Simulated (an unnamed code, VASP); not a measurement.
## Two plane-wave programs on Mn3Si

```xyz
4
Lattice="0.0000 2.8969 2.8969 2.8969 0.0000 2.8969 2.8969 2.8969 0.0000" Properties=species:S:1:pos:R:3 pbc="T T T"
Mn    2.8969    2.8969    2.8969
Mn    1.4484    1.4484    1.4484
Mn    4.3453    4.3453    4.3453
Si    0.0000    0.0000    0.0000
```

Alike in both runs: functional r2SCAN; k mesh 10 × 10 × 10; collinear spin.

The unnamed code relaxed the structure, and its values are those at the end. VASP's run is a single point on that final structure, the one shown.

```csv
,VASP,unnamed code
version,VASP 6.6.1,unnamed code
potentials or method,"VASP PAW PBE potentials, release 64 (Mn_pv, Si), cutoff 520 eV","plane waves, PAW"
occupations,"methfessel-paxton of order 1, width 0.02 eV","cold, width 0.02 eV"
valence electrons in the cell,43,49
```

```csv
,VASP,unnamed code,unnamed code less VASP
pressure (GPa),-23.7,0.0,+23.75
net moment per atom (μB),0.72,1.76,+1.041
size of the moment on the site where the two differ most (μB),0.34,3.07,+2.727
```

The net moments are unlike, so the other rows may belong to different states. VASP's potentials were made for PBE, not for r2SCAN. Site moments also hang on the region over which each program counts them. VASP's potentials hold 43 valence electrons a cell and the unnamed code's 49, so a difference there can come from the potentials and not from the codes. The unnamed code's warnings: stress scf threshold loose.
